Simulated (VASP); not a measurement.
# Hf5N6 in VASP: relaxation of the atoms with PBE

Aim: the relaxation of the atoms of Hf5N6 with PBE.

Everything below comes from runs of VASP 6.6.1. Logs are shortened: lines on timing, memory, paths and dates and some standing lists are left out, and cuts for length are marked.

### 1 The cell of the first run

The cell holds a slab with vacuum, 11 atoms: a = 3.216 Å, b = 3.216 Å, c = 28.128 Å, α = 90.00°, β = 90.00°, γ = 120.00°.

### 2 Relaxation of the atoms, PBE

File INCAR:

```
SYSTEM = Hf5N6
ALGO = Normal
DIPOL = 0.5 0.5 0.500
EDIFF = 1E-7
EDIFFG = -0.02
ENCUT = 520
GGA = PE
GGA_COMPAT = .False.
IBRION = 2
IDIPOL = 3
ISIF = 2
ISMEAR = 0
KPAR = 4
LASPH = .True.
LCHARG = .False.
LDIPOL = .True.
LREAL = .False.
LWAVE = .False.
NELM = 120
NELMDL = -8
NELMIN = 4
NSW = 80
PREC = Accurate
SIGMA = 0.1
```

File KPOINTS:

```
k-points
0
Gamma
  12 12 1
  0 0 0
```

File POSCAR:

```
Hf5N6
1.0
    3.2157753576      0.0000000000      0.0000000000
   -1.6078876788      2.7849431526      0.0000000000
    0.0000000000      0.0000000000     28.1283479227
N Hf
6 5
Direct
    0.3333333333      0.6666666667      0.2666349272
    0.0000000000      0.0000000000      0.3599809563
    0.6666666667      0.3333333333      0.4533269854
    0.3333333333      0.6666666667      0.5466730146
    0.0000000000      0.0000000000      0.6400190437
    0.6666666667      0.3333333333      0.7333650728
    0.6666666667      0.3333333333      0.3133079417
    0.3333333333      0.6666666667      0.4066539709
    0.0000000000      0.0000000000      0.5000000000
    0.6666666667      0.3333333333      0.5933460291
    0.3333333333      0.6666666667      0.6866920583
```

Potentials or basis: VASP PAW PBE potentials, release 64 (N, Hf_pv).

Launch:

```sh
$ cat potpaw_PBE.64/N/POTCAR potpaw_PBE.64/Hf_pv/POTCAR > POTCAR
$ mpirun -np 4 vasp_std > vasp.out
```

OUTCAR:

```text
SYSTEM = Hf5N6
   EDIFF = 1E-7
   EDIFFG = -0.02
   ENCUT = 520
   GGA = PE
   IBRION = 2
   ISIF = 2
   ISMEAR = 0
   LASPH = .True.
   LREAL = .False.
   NELM = 120
   NELMDL = -8
   NELMIN = 4
   NSW = 80
   PREC = Accurate

 ion  position               nearest neighbor table
   1  0.333  0.667  0.267-   7 2.27   7 2.27   7 2.27
   2  0.000  0.000  0.360-   7 2.27   8 2.27   7 2.27   8 2.27   7 2.27   8 2.27
   3  0.667  0.333  0.453-   8 2.27   8 2.27   8 2.27   9 2.27   9 2.27   9 2.27
   4  0.333  0.667  0.547-  10 2.27  10 2.27  10 2.27   9 2.27   9 2.27   9 2.27
   5  0.000  0.000  0.640-  11 2.27  10 2.27  11 2.27  10 2.27  11 2.27  10 2.27
   6  0.667  0.333  0.733-  11 2.27  11 2.27  11 2.27
   7  0.667  0.333  0.313-   1 2.27   1 2.27   1 2.27   2 2.27   2 2.27   2 2.27   8 3.22   8 3.22
                             8 3.22
   8  0.333  0.667  0.407-   3 2.27   3 2.27   3 2.27   2 2.27   2 2.27   2 2.27   9 3.22   9 3.22
                             9 3.22   7 3.22   7 3.22   7 3.22
   9  0.000  0.000  0.500-   3 2.27   4 2.27   3 2.27   4 2.27   3 2.27   4 2.27   8 3.22  10 3.22
                            10 3.22   8 3.22   8 3.22  10 3.22
  10  0.667  0.333  0.593-   4 2.27   4 2.27   4 2.27   5 2.27   5 2.27   5 2.27   9 3.22   9 3.22
                             9 3.22  11 3.22  11 3.22  11 3.22
  11  0.333  0.667  0.687-   6 2.27   6 2.27   6 2.27   5 2.27   5 2.27   5 2.27  10 3.22  10 3.22
                            10 3.22

  LATTYP: Found a hexagonal cell.
 ALAT       =     3.2157753576
 C/A-ratio  =     8.7469878318

  Lattice vectors:

 A1 = (   3.2157753576,   0.0000000000,   0.0000000000)
 A2 = (  -1.6078876788,   2.7849431526,   0.0000000000)
 A3 = (   0.0000000000,   0.0000000000,  28.1283479227)

Analysis of symmetry for initial positions (statically):
=====================================================================
 Subroutine PRICEL returns:
 Original cell was already a primitive cell.

 Routine SETGRP: Setting up the symmetry group for a
 hexagonal supercell.

 Subroutine GETGRP returns: Found 12 space group operations
 (whereof 12 operations were pure point group operations)
 out of a pool of 24 trial point group operations.

The static configuration has the point symmetry D_3d.

Analysis of symmetry for dynamics (positions and initial velocities):
=====================================================================
 Subroutine PRICEL returns:
 Original cell was already a primitive cell.

 Routine SETGRP: Setting up the symmetry group for a
 hexagonal supercell.

 Subroutine GETGRP returns: Found 12 space group operations
 (whereof 12 operations were pure point group operations)
 out of a pool of 24 trial point group operations.

The dynamic configuration has the point symmetry D_3d.

 Subroutine INISYM returns: Found 12 space group operations
 (whereof 12 operations are pure point group operations),
 and found     1 'primitive' translations

----------------------------------------------------------------------------------------

                                     Primitive cell

  volume of cell :     251.9105

  direct lattice vectors                    reciprocal lattice vectors
     3.215775358  0.000000000  0.000000000     0.310966995  0.179536878  0.000000000
    -1.607887679  2.784943153  0.000000000     0.000000000  0.359073757  0.000000000
     0.000000000  0.000000000 28.128347923     0.000000000  0.000000000  0.035551324

  length of vectors
     3.215775358  3.215775358 28.128347923     0.359073757  0.359073757  0.035551324

  position of ions in fractional coordinates (direct lattice)
     0.333333333  0.666666667  0.266634927
     0.000000000  0.000000000  0.359980956
     0.666666667  0.333333333  0.453326985
     0.333333333  0.666666667  0.546673015
     0.000000000  0.000000000  0.640019044
     0.666666667  0.333333333  0.733365073
     0.666666667  0.333333333  0.313307942
     0.333333333  0.666666667  0.406653971
     0.000000000  0.000000000  0.500000000
     0.666666667  0.333333333  0.593346029
     0.333333333  0.666666667  0.686692058

  ion indices of the primitive-cell ions
   primitive index   ion index
                 1           1
                 2           2
                 3           3
                 4           4
                 5           5
                 6           6
                 7           7
                 8           8
                 9           9
                10          10
                11          11

----------------------------------------------------------------------------------------

 KPOINTS: k-points

Automatic generation of k-mesh.
 Grid dimensions read from file:
 generate k-points for:   12   12    1

 Generating k-lattice:

  Cartesian coordinates                     Fractional coordinates (reciprocal lattice)
     0.025913916  0.014961407  0.000000000     0.083333333  0.000000000  0.000000000
     0.000000000  0.029922813  0.000000000     0.000000000  0.083333333  0.000000000
     0.000000000  0.000000000  0.035551324     0.000000000  0.000000000  1.000000000

  Length of vectors
     0.029922813  0.029922813  0.035551324

  Shift w.r.t. Gamma in fractional coordinates (k-lattice)
     0.000000000  0.000000000  0.000000000

 Subroutine IBZKPT returns following result:
 ===========================================

 Found     19 irreducible k-points:

 Following reciprocal coordinates:
            Coordinates               Weight
  0.000000  0.000000  0.000000      1.000000
  0.083333  0.000000  0.000000      6.000000
  0.166667  0.000000  0.000000      6.000000
  0.250000  0.000000  0.000000      6.000000
  0.333333  0.000000  0.000000      6.000000
  0.416667  0.000000  0.000000      6.000000
[... 11 lines left out ...]
  0.333333  0.250000  0.000000     12.000000
  0.333333  0.333333  0.000000      2.000000
   k-points           NKPTS =     19   k-points in BZ     NKDIM =     19   number of bands    NBANDS=     48
   number of dos      NEDOS =    301   number of ions     NIONS =     11
   total plane-waves  NPLWV = 120960
   dimension x,y,z NGX =    24 NGY =   24 NGZ =  210
   dimension x,y,z NGXF=    48 NGYF=   48 NGZF=  420
   ions per type =               6   5
   NGX,Y,Z   is equivalent  to a cutoff of  12.41, 12.41, 12.41 a.u.
   NGXF,Y,Z  is equivalent  to a cutoff of  24.81, 24.81, 24.82 a.u.
 SYSTEM =  Hf5N6
   PREC   = accura    normal or accurate (medium, high low for compatibility)
   ISTART =      0    job   : 0-new  1-cont  2-samecut
   ICHARG =      2    charge: 1-file 2-atom 10-const
   ISPIN  =      1    spin polarized calculation?
   LNONCOLLINEAR =      F non collinear calculations
   LSORBIT =      F    spin-orbit coupling
   LASPH  =      T    aspherical Exc in radial PAW
   ENCUT  =  520.0 eV  38.22 Ry    6.18 a.u.   5.98  5.98 52.30*2*pi/ulx,y,z
   NELM   =    120;   NELMIN=  4; NELMDL= -8     # of ELM steps
   EDIFF  = 0.1E-06   stopping-criterion for ELM
   LREAL  =      F    real-space projection
   EDIFFG = -.2E-01   stopping-criterion for IOM
   NSW    =     80    number of steps for IOM
   IBRION =      2    ionic relax: 0-MD 1-quasi-New 2-CG
   NFREE  =      1    steps in history (QN), initial steepest desc. (CG)
   ISIF   =      2    stress and relaxation
   ISYM   =      2    0-nonsym 1-usesym 2-fastsym
   POTIM  = 0.5000    time-step for ionic-motion
   TEBEG  =    0.0;   TEEND  =   0.0 temperature during run
   PSTRESS=    0.0 pullay stress
   NELECT =      80.0000    total number of electrons
   NUPDOWN=      -1.0000    fix difference up-down
   EMIN   =  10.00;   EMAX   =-10.00  energy-range for DOS
   EFERMI =   0.00;   METHOD = LEGACY
   ISMEAR =     0;   SIGMA  =   0.10  broadening in eV -4-tet -1-fermi 0-gaus
   EFERMI_NEDOS =   21; number of points for ismear=-14 and -15
   IALGO  =     38    algorithm
   IMIX   =      4    mixing-type and parameters
     AMIX     =   0.40;   BMIX     =  1.00
     AMIX_MAG =   1.60;   BMIX_MAG =  1.00
  volume/ion in A,a.u.               =      22.90       154.54
  Fermi-wavevector in a.u.,A,eV,Ry     =   1.116922  2.110676 16.973460  1.247514
  Thomas-Fermi vector in A             =   2.253540
   LORBIT       =      0    0 simple, 1 ext, 2 COOP (PROOUT), +10 PAW based schemes
   GGA     = PE    functional components
   LHFCALC =     F    Hartree Fock is set to
   AEXX    =    0.0000 exact exchange contribution
   IVDW    =     0    specifies the selected vdW correction
   LEPSILON=     F    determine dielectric tensor
   LRPA    =     F    only Hartree local field effects (RPA)
 conjugate gradient relaxation of ions
 non-spin polarized calculation
 Gauss-broadening in eV      SIGMA  =   0.10
  energy-cutoff  :      520.00
  volume of cell :      251.91
 maximum number of plane-waves:      6848
 NGX is ok and might be reduce to    24

--------------------------------------- Ionic step        1  -------------------------------------------

 number of electron      80.0000022 magnetization

 Free energy of the ion-electron system (eV)
  ---------------------------------------------------
  ext. energy  EPLUGINS =         0.00000000
  ---------------------------------------------------
  free energy    TOTEN  =      -113.09264266 eV

  energy without entropy =     -113.05723759  energy(sigma->0) =     -113.07494013

 E-fermi :  -0.5411     XC(G=0):  -6.8816

 val. band max:       -0.5584534292   @ k =   0.3333   0.0000   0.0000
 cond. band min:      -0.5352101744   @ k =   0.0833   0.0000   0.0000
 fundamental gap:      0.0232432548
 Fermi energy:        -0.5411023575

 k-point     1 :       0.0000    0.0000    0.0000
  band No.  band energies     occupation
      1     -32.5257      2.00000
      2     -32.2363      2.00000
      3     -31.9051      2.00000
      4     -31.8169      2.00000
      5     -31.8169      2.00000
      6     -31.7800      2.00000
[... 1086 lines left out ...]
  FREE ENERGIE OF THE ION-ELECTRON SYSTEM (eV)
  ---------------------------------------------------
  free  energy   TOTEN  =      -116.9553642623 eV

  energy  without entropy=     -116.9412304210  energy(sigma->0) =     -116.94829734

[... ionic steps 4 to 11 ...]

--------------------------------------- Ionic step       12  -------------------------------------------

 number of electron      80.0000021 magnetization

 dipolmoment           0.000000      0.000000      0.000000 electrons x Angstroem

------------------------ aborting loop because EDIFF is reached ----------------------------------------

  FORCE on cell =-STRESS in cart. coord.  units (eV):
  Direction    XX          YY          ZZ          XY          YZ          ZX
  --------------------------------------------------------------------------------------
  -------------------------------------------------------------------------------------
  Total        5.2945844      5.2945844     -1.0133015      0.0000000      0.0000000      0.0000000
  in kB       33.6741153     33.6741153     -6.4447045      0.0000000      0.0000000      0.0000000
  external PRESSURE =      20.3011754 kB  Pullay stress =       0.0000000 kB
[... 75 lines left out ...]
  energy  without entropy=     -117.0218630973  energy(sigma->0) =     -117.02869953

--------------------------------------- Ionic step       14  -------------------------------------------

 number of electron      80.0000019 magnetization

 dipolmoment           0.000000      0.000000     -0.000000 electrons x Angstroem

 Free energy of the ion-electron system (eV)
  ---------------------------------------------------
  ext. energy  EPLUGINS =         0.00000000
  ---------------------------------------------------
  free energy    TOTEN  =      -117.03709990 eV

  energy without entropy =     -117.02331066  energy(sigma->0) =     -117.03020528

 E-fermi :   0.6487     XC(G=0):  -6.7750

 val. band max:        0.6413284710   @ k =   0.3333   0.2500   0.0000
 cond. band min:       0.6561061408   @ k =   0.4167   0.0000   0.0000
 fundamental gap:      0.0147776698
 Fermi energy:         0.6487269051

 k-point     1 :       0.0000    0.0000    0.0000
  band No.  band energies     occupation
      1     -31.3435      2.00000
      2     -31.1062      2.00000
      3     -30.7027      2.00000
      4     -30.6804      2.00000
      5     -30.6804      2.00000
      6     -30.6739      2.00000
[... 958 lines left out ...]
     47       4.0687      0.00000
     48       4.0687      0.00000

------------------------ aborting loop because EDIFF is reached ----------------------------------------

 vacuum level on the upper side and lower side of the slab       (xc-potential included)        -0.007        -0.007

  FORCE on cell =-STRESS in cart. coord.  units (eV):
  Direction    XX          YY          ZZ          XY          YZ          ZX
  --------------------------------------------------------------------------------------
  -------------------------------------------------------------------------------------
  Total        5.7102869      5.7102869     -0.3991272      0.0000000     -0.0000000      0.0000000
  in kB       36.3180274     36.3180274     -2.5384908      0.0000000     -0.0000000      0.0000000
  external PRESSURE =      23.3658547 kB  Pullay stress =       0.0000000 kB

 VOLUME and BASIS-vectors are now :
 -----------------------------------------------------------------------------
  energy-cutoff  :      520.00
  volume of cell :      251.91
      direct lattice vectors                 reciprocal lattice vectors
     3.215775358  0.000000000  0.000000000     0.310966995  0.179536878  0.000000000
    -1.607887679  2.784943153  0.000000000     0.000000000  0.359073757  0.000000000
     0.000000000  0.000000000 28.128347923     0.000000000  0.000000000  0.035551324
[... 17 lines left out ...]
  FREE ENERGIE OF THE ION-ELECTRON SYSTEM (eV)
  ---------------------------------------------------
  free  energy   TOTEN  =      -117.0370999015 eV

  energy  without entropy=     -117.0233106618  energy(sigma->0) =     -117.03020528

 reached required accuracy - stopping structural energy minimisation

 vacuum level on the upper side and lower side of the slab         6.707         6.707
```

It took 23 min on 4 MPI ranks of Oxide Virtual Turin-like, shared host; peak memory 0.45 GiB.

Results:

| Item | Value |
| --- | --- |
| Free energy | -117.0371 eV |
| Energy gained by relaxing | 358.6 meV/atom |
| Ionic steps | 14 |
| Largest force after relaxing | 0.018 eV/Å |
| Band gap on the k mesh | zero (bands 40 and 41 overlap by 1.17 eV) |

Forces in eV/Å, atoms in the order of the input:
```
N    0.000  0.000  0.017
N    0.000  0.000  0.018
N    0.000  0.000  0.006
N    0.000  0.000 -0.006
N    0.000  0.000 -0.018
N    0.000  0.000 -0.017
Hf   0.000  0.000 -0.001
Hf   0.000  0.000 -0.011
Hf   0.000  0.000  0.000
Hf   0.000  0.000  0.011
Hf   0.000  0.000  0.001
```

Step by step:
| step | energy change (eV) | largest force (eV/Å) | pressure (GPa) |
| --- | --- | --- | --- |
| 1 | 0.0000 | 6.7903 | -3.12 |
| 2 | -3.8283 | 1.0314 | 1.84 |
| 3 | -3.8627 | 0.9940 | 1.17 |
| 4 | -3.8623 | 0.9830 | 1.01 |
| 5 | -3.9106 | 0.4601 | 1.47 |
| 6 | -3.9180 | 0.2895 | 1.33 |
| 7 | -3.9287 | 0.1467 | 1.43 |
| 8 | -3.9342 | 0.1089 | 1.58 |
| 9 | -3.9364 | 0.0680 | 1.69 |
| 10 | -3.9383 | 0.1054 | 1.91 |
| 11 | -3.9400 | 0.0912 | 1.95 |
| 12 | -3.9416 | 0.1130 | 2.03 |
| 13 | -3.9429 | 0.0754 | 2.12 |
| 14 | -3.9445 | 0.0176 | 2.34 |

Final structure:
```
CELL_PARAMETERS angstrom
3.21578 0.00000 0.00000
-1.60789 2.78494 0.00000
0.00000 0.00000 28.12835
ATOMIC_POSITIONS crystal
N 0.33333 0.66667 0.27736
N 0.00000 0.00000 0.36409
N 0.66667 0.33333 0.45221
N 0.33333 0.66667 0.54779
N 0.00000 0.00000 0.63591
N 0.66667 0.33333 0.72264
Hf 0.66667 0.33333 0.30493
Hf 0.33333 0.66667 0.40659
Hf 0.00000 0.00000 0.50000
Hf 0.66667 0.33333 0.59341
Hf 0.33333 0.66667 0.69507
```

Caveat: spin-orbit coupling is left out, which moves the levels of the heavy elements.
